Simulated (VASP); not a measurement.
# RbTlS in VASP: notebook

RbTlS is run at these levels: PBE; tasks: single point.

Everything below comes from runs of VASP 6.6.1. Logs are shortened: lines on timing, memory, paths and dates and some standing lists are left out, and cuts for length are marked.

## Step 1: The cell of the first run

It takes space group Pmmm (No. 47, orthorhombic). Conventional cell: a = 4.681 Å, b = 4.913 Å, c = 5.871 Å, α = 90.00°, β = 90.00°, γ = 90.00°. Within 4.5 Å of Rb (site symmetry mmm) lie 4 S at 3.39 Å and 8 Tl at 4.49 Å. Tl (site symmetry mmm) has 2 S at 2.94 Å within 3.9 Å. Within 3.9 Å of S (site symmetry mmm) lie 2 Tl at 2.94 Å and 4 Rb at 3.39 Å.

The cell was generated, and may not be a known phase.

## Step 2: Single point, PBE

File INCAR:

```
ALGO = Normal
EDIFF = 1E-6
ENCUT = 500
GGA = PE
GGA_COMPAT = F
ISIF = 2
ISMEAR = 0
LASPH = T
LCHARG = T
LELF = T
LREAL = F
LVHAR = T
LWAVE = F
NBANDS = 21
NELM = 120
PREC = Accurate
SIGMA = 0.15
```

File KPOINTS:

```
k-points
0
Gamma
  4 3 2
```

File POSCAR:

```
RbTlS
1.0
    4.6811212123      0.0000000000      0.0000000000
    0.0000000000      5.8711008068      0.0000000000
    0.0000000000      0.0000000000      4.9128727030
Rb Tl S
1 1 1
Direct
    0.5000000000      0.0000000000      0.5000000000
    0.0000000000      0.5000000000      0.0000000000
    0.0000000000      0.0000000000      0.0000000000
```

Potentials or basis: VASP PAW PBE potentials, release 64 (Rb_sv, Tl_d, S).

Launch:

```sh
$ cat potpaw_PBE.64/Rb_sv/POTCAR potpaw_PBE.64/Tl_d/POTCAR potpaw_PBE.64/S/POTCAR > POTCAR
$ mpirun -np 1 vasp_std > vasp.out
```

OUTCAR:

```text
EDIFF = 1E-6
   ENCUT = 500
   GGA = PE
   ISIF = 2
   ISMEAR = 0
   LASPH = T
   LREAL = F
   NELM = 120
   PREC = Accurate

 ion  position               nearest neighbor table
   1  0.500  0.000  0.500-   3 3.39   3 3.39   3 3.39   3 3.39   2 4.49   2 4.49   2 4.49   2 4.49
                             2 4.49   2 4.49   2 4.49   2 4.49
   2  0.000  0.500  0.000-   3 2.94   3 2.94   1 4.49   1 4.49   1 4.49   1 4.49   1 4.49   1 4.49
                             1 4.49   1 4.49
   3  0.000  0.000  0.000-   2 2.94   2 2.94   1 3.39   1 3.39   1 3.39   1 3.39

  LATTYP: Found a simple orthorhombic cell.
 ALAT       =     4.6811212123
 B/A-ratio  =     1.0495076885
 C/A-ratio  =     1.2542082421

  Lattice vectors:

 A1 = (  -4.6811212123,   0.0000000000,   0.0000000000)
 A2 = (   0.0000000000,   0.0000000000,   4.9128727030)
 A3 = (   0.0000000000,   5.8711008068,   0.0000000000)

Analysis of symmetry for initial positions (statically):
=====================================================================
 Subroutine PRICEL returns:
 Original cell was already a primitive cell.

 Routine SETGRP: Setting up the symmetry group for a
 simple orthorhombic supercell.

 Subroutine GETGRP returns: Found  8 space group operations
 (whereof  8 operations were pure point group operations)
 out of a pool of  8 trial point group operations.

The static configuration has the point symmetry D_2h.

Analysis of symmetry for dynamics (positions and initial velocities):
=====================================================================
 Subroutine PRICEL returns:
 Original cell was already a primitive cell.

 Routine SETGRP: Setting up the symmetry group for a
 simple orthorhombic supercell.

 Subroutine GETGRP returns: Found  8 space group operations
 (whereof  8 operations were pure point group operations)
 out of a pool of  8 trial point group operations.

The dynamic configuration has the point symmetry D_2h.

 Subroutine INISYM returns: Found  8 space group operations
 (whereof  8 operations are pure point group operations),
 and found     1 'primitive' translations

----------------------------------------------------------------------------------------

                                     Primitive cell

  volume of cell :     135.0221

  direct lattice vectors                    reciprocal lattice vectors
     4.681121212  0.000000000  0.000000000     0.213624035  0.000000000  0.000000000
     0.000000000  5.871100807  0.000000000     0.000000000  0.170325810  0.000000000
     0.000000000  0.000000000  4.912872703     0.000000000  0.000000000  0.203546898

  length of vectors
     4.681121212  5.871100807  4.912872703     0.213624035  0.170325810  0.203546898

  position of ions in fractional coordinates (direct lattice)
     0.500000000  0.000000000  0.500000000
     0.000000000  0.500000000  0.000000000
     0.000000000  0.000000000  0.000000000

  ion indices of the primitive-cell ions
   primitive index   ion index
                 1           1
                 2           2
                 3           3

----------------------------------------------------------------------------------------

 KPOINTS: k-points

Automatic generation of k-mesh.
 Grid dimensions read from file:
 generate k-points for:    4    3    2

 Generating k-lattice:

  Cartesian coordinates                     Fractional coordinates (reciprocal lattice)
     0.053406009  0.000000000  0.000000000     0.250000000  0.000000000  0.000000000
     0.000000000  0.056775270  0.000000000     0.000000000  0.333333333  0.000000000
     0.000000000  0.000000000  0.101773449     0.000000000  0.000000000  0.500000000

  Length of vectors
     0.053406009  0.056775270  0.101773449

  Shift w.r.t. Gamma in fractional coordinates (k-lattice)
     0.000000000  0.000000000  0.000000000

 Subroutine IBZKPT returns following result:
 ===========================================

 Found     12 irreducible k-points:

 Following reciprocal coordinates:
            Coordinates               Weight
  0.000000  0.000000  0.000000      1.000000
  0.250000  0.000000  0.000000      2.000000
  0.500000  0.000000  0.000000      1.000000
  0.000000  0.333333  0.000000      2.000000
  0.250000  0.333333  0.000000      4.000000
  0.500000  0.333333  0.000000      2.000000
  0.000000  0.000000  0.500000      1.000000
  0.250000  0.000000  0.500000      2.000000
  0.500000  0.000000  0.500000      1.000000
  0.000000  0.333333  0.500000      2.000000
  0.250000  0.333333  0.500000      4.000000
  0.500000  0.333333  0.500000      2.000000
   k-points           NKPTS =     12   k-points in BZ     NKDIM =     12   number of bands    NBANDS=     21
   number of dos      NEDOS =    301   number of ions     NIONS =      3
   total plane-waves  NPLWV =  62208
   dimension x,y,z NGX =    36 NGY =   48 NGZ =   36
   dimension x,y,z NGXF=    72 NGYF=   96 NGZF=   72
   ions per type =               1   1   1
   NGX,Y,Z   is equivalent  to a cutoff of  12.79, 13.59, 12.18 a.u.
   NGXF,Y,Z  is equivalent  to a cutoff of  25.57, 27.18, 24.36 a.u.
 SYSTEM =  unknown system
   PREC   = accura    normal or accurate (medium, high low for compatibility)
   ISTART =      0    job   : 0-new  1-cont  2-samecut
   ICHARG =      2    charge: 1-file 2-atom 10-const
   ISPIN  =      1    spin polarized calculation?
   LNONCOLLINEAR =      F non collinear calculations
   LSORBIT =      F    spin-orbit coupling
   LASPH  =      T    aspherical Exc in radial PAW
   ENCUT  =  500.0 eV  36.75 Ry    6.06 a.u.   8.53 10.70  8.96*2*pi/ulx,y,z
   NELM   =    120;   NELMIN=  2; NELMDL= -5     # of ELM steps
   EDIFF  = 0.1E-05   stopping-criterion for ELM
   LREAL  =      F    real-space projection
   EDIFFG = 0.1E-04   stopping-criterion for IOM
   NSW    =      0    number of steps for IOM
   IBRION =     -1    ionic relax: 0-MD 1-quasi-New 2-CG
   NFREE  =      0    steps in history (QN), initial steepest desc. (CG)
   ISIF   =      2    stress and relaxation
   ISYM   =      2    0-nonsym 1-usesym 2-fastsym
   POTIM  = 0.5000    time-step for ionic-motion
   TEBEG  =    0.0;   TEEND  =   0.0 temperature during run
   PSTRESS=    0.0 pullay stress
   NELECT =      28.0000    total number of electrons
   NUPDOWN=      -1.0000    fix difference up-down
   EMIN   =  10.00;   EMAX   =-10.00  energy-range for DOS
   EFERMI =   0.00;   METHOD = LEGACY
   ISMEAR =     0;   SIGMA  =   0.15  broadening in eV -4-tet -1-fermi 0-gaus
   EFERMI_NEDOS =   21; number of points for ismear=-14 and -15
   IALGO  =     38    algorithm
   IMIX   =      4    mixing-type and parameters
     AMIX     =   0.40;   BMIX     =  1.00
     AMIX_MAG =   1.60;   BMIX_MAG =  1.00
  volume/ion in A,a.u.               =      45.01       303.72
  Fermi-wavevector in a.u.,A,eV,Ry     =   0.969005  1.831153 12.775463  0.938970
  Thomas-Fermi vector in A             =   2.099021
   LORBIT       =      0    0 simple, 1 ext, 2 COOP (PROOUT), +10 PAW based schemes
   GGA     = PE    functional components
   LHFCALC =     F    Hartree Fock is set to
   AEXX    =    0.0000 exact exchange contribution
   IVDW    =     0    specifies the selected vdW correction
   LEPSILON=     F    determine dielectric tensor
   LRPA    =     F    only Hartree local field effects (RPA)
 non-spin polarized calculation
 Gauss-broadening in eV      SIGMA  =   0.15
  energy-cutoff  :      500.00
  volume of cell :      135.02
 maximum number of plane-waves:      3442
 NGX is ok and might be reduce to    36

 number of electron      27.9999994 magnetization

 Free energy of the ion-electron system (eV)
  ---------------------------------------------------
  ext. energy  EPLUGINS =         0.00000000
  ---------------------------------------------------
  free energy    TOTEN  =        -8.63687727 eV

  energy without entropy =       -8.62981149  energy(sigma->0) =       -8.63334438

 E-fermi :   1.1204     XC(G=0):  -6.9627

 val. band max:        0.9651047787   @ k =   0.5000   0.3333   0.5000
 cond. band min:       1.2964683124   @ k =   0.0000   0.3333   0.5000
 fundamental gap:      0.3313635336
 Fermi energy:         1.1203887233

 k-point     1 :       0.0000    0.0000    0.0000
  band No.  band energies     occupation
      1     -25.6519      2.00000
      2     -10.5214      2.00000
      3     -10.4432      2.00000
      4     -10.4205      2.00000
      5     -10.1625      2.00000
      6     -10.1539      2.00000
[... 13 lines left out ...]
     20       6.4970      0.00000
     21       7.1519      0.00000

 k-point     2 :       0.2500    0.0000    0.0000
  band No.  band energies     occupation
      1     -25.6498      2.00000
      2     -10.5838      2.00000
      3     -10.4312      2.00000
      4     -10.4263      2.00000
      5     -10.1687      2.00000
      6     -10.1619      2.00000
[... 13 lines left out ...]
     20       6.9008      0.00000
     21       7.2380      0.00000

 k-point     3 :       0.5000    0.0000    0.0000
  band No.  band energies     occupation
      1     -25.6476      2.00000
      2     -10.6506      2.00000
      3     -10.4321      2.00000
      4     -10.4196      2.00000
      5     -10.1818      2.00000
      6     -10.1614      2.00000
[... 13 lines left out ...]
     20       6.7915      0.00000
     21       7.9479      0.00000
[... 169 lines left out ...]
 k-point    11 :       0.2500    0.3333    0.5000
  band No.  band energies     occupation
      1     -25.6474      2.00000
      2     -10.4352      2.00000
      3     -10.4149      2.00000
      4     -10.3408      2.00000
      5     -10.1784      2.00000
      6     -10.1650      2.00000
[... 13 lines left out ...]
     20       7.6669      0.00000
     21       7.7167      0.00000

 k-point    12 :       0.5000    0.3333    0.5000
  band No.  band energies     occupation
      1     -25.6454      2.00000
      2     -10.4436      2.00000
      3     -10.4020      2.00000
      4     -10.2600      2.00000
      5     -10.1821      2.00000
      6     -10.1767      2.00000
[... 13 lines left out ...]
     20       7.0508      0.00000
     21       7.1463      0.00000

------------------------ aborting loop because EDIFF is reached ----------------------------------------

  FORCE on cell =-STRESS in cart. coord.  units (eV):
  Direction    XX          YY          ZZ          XY          YZ          ZX
  --------------------------------------------------------------------------------------
  -------------------------------------------------------------------------------------
  Total        0.2251640     -0.2550958     -0.1003025      0.0000000      0.0000000      0.0000000
  in kB        2.6718044     -3.0269764     -1.1901929      0.0000000      0.0000000      0.0000000
  external PRESSURE =      -0.5151216 kB  Pullay stress =       0.0000000 kB

 VOLUME and BASIS-vectors are now :
 -----------------------------------------------------------------------------
  energy-cutoff  :      500.00
  volume of cell :      135.02
      direct lattice vectors                 reciprocal lattice vectors
     4.681121212  0.000000000  0.000000000     0.213624035  0.000000000  0.000000000
     0.000000000  5.871100807  0.000000000     0.000000000  0.170325810  0.000000000
     0.000000000  0.000000000  4.912872703     0.000000000  0.000000000  0.203546898

 POSITION                                       TOTAL-FORCE (eV/Angst)
 -----------------------------------------------------------------------------------
      2.34056      0.00000      2.45644         0.000000      0.000000      0.000000
      0.00000      2.93555      0.00000         0.000000      0.000000      0.000000
      0.00000      0.00000      0.00000         0.000000      0.000000      0.000000
 -----------------------------------------------------------------------------------
    total drift:                                0.000000      0.000000      0.000000

  FREE ENERGIE OF THE ION-ELECTRON SYSTEM (eV)
  ---------------------------------------------------
  free  energy   TOTEN  =        -8.6368772718 eV

  energy  without entropy=       -8.6298114893  energy(sigma->0) =       -8.63334438
```

Run time: 37 s. Hardware: 1 thread of Intel Xeon (Emerald Rapids), shared host; peak memory 0.25 GiB.

What came out:

```
Free energy            : -8.6369 eV
Pressure               : -0.1 GPa
Band gap on the k mesh : 0.33 eV (least direct gap 0.47 eV)
```

Levels at points of the mesh, in eV from the valence-band top:
```
           k point  band 11  band 12  band 13  band 14  band 15  band 16  band 17  band 18
(0.00, 0.00, 0.00)    -5.29    -2.20    -0.72    -0.57     2.88     3.10     3.52     3.99
(0.50, 0.00, 0.00)    -4.94    -2.13    -1.85    -1.04     0.80     3.62     5.11     5.45
(0.00, 0.00, 0.50)    -5.03    -2.18    -1.86    -0.85     0.76     3.92     5.35     5.49
(0.50, 0.00, 0.50)    -4.71    -1.99    -1.24    -1.18     1.50     1.61     2.94     4.56
```

Caveat: the k points lie up to 0.64 Å⁻¹ apart; spin-orbit coupling is left out, which moves the levels of the heavy elements. A k mesh can miss the band edges.

## Step 3: Single point, PBE

This run uses another cell than the first one, of 58.23 Å³/atom.

File INCAR:

```
SYSTEM = RbTlS
  PREC = Accurate
  ENCUT = 500
  EDIFF = 1E-6
  ISMEAR = 0
  SIGMA = 0.15
  LREAL = .False.
  LASPH = .True.
  NELM = 120
  ALGO = Normal
  ISIF = 2
  LWAVE = .False.
  LCHARG = .True.
  GGA = PE
  LELF = .True.
  LVHAR = .True.
  NBANDS = 21
  GGA_COMPAT = .False.
```

File KPOINTS:

```
regular mesh
0
Gamma
  3 3 3
  0 0 0
```

File POSCAR:

```
RbTlS
1.0
    3.8534375412     -3.9042324396      0.0000000000
    3.8534375412      3.9042324396      0.0000000000
    0.0000000000      0.0000000000      5.8059015962
Rb Tl S
1 1 1
Direct
    0.0000000000      0.0000000000      0.0000000000
    0.5000000000      0.5000000000      0.0000000000
    0.0000000000      0.0000000000      0.5000000000
```

Potentials or basis: VASP PAW PBE potentials, release 64 (Rb_sv, Tl_d, S).

Launch:

```sh
$ cat potpaw_PBE.64/Rb_sv/POTCAR potpaw_PBE.64/Tl_d/POTCAR potpaw_PBE.64/S/POTCAR > POTCAR
$ mpirun -np 1 vasp_std > vasp.out
```

Run time: 76 s. Hardware: 1 thread of Intel Xeon 8481C, shared host; peak memory 0.25 GiB.

It converged, with:

```yaml
Free_energy: -6.0960 eV
Pressure: 0.1 GPa
Band_gap_on_the_k_mesh: zero (bands 14 and 15 overlap by 0.04 eV)
```

Stress tensor (GPa, compression positive):
```
0.12 0.00 0.00
0.00 0.06 0.00
0.00 0.00 0.02
```

Levels at points of the mesh, in eV from the Fermi level:
```
           k point  band 11  band 12  band 13  band 14  band 15  band 16  band 17  band 18
(0.00, 0.00, 0.00)    -6.90    -0.34    -0.32    -0.13     1.43     1.45     1.59     3.14
```

Caveat: the k points lie up to 0.38 Å⁻¹ apart; spin-orbit coupling is left out, which moves the levels of the heavy elements.

The gap in the log of VASP goes by the Fermi energy; the results here count the filled bands.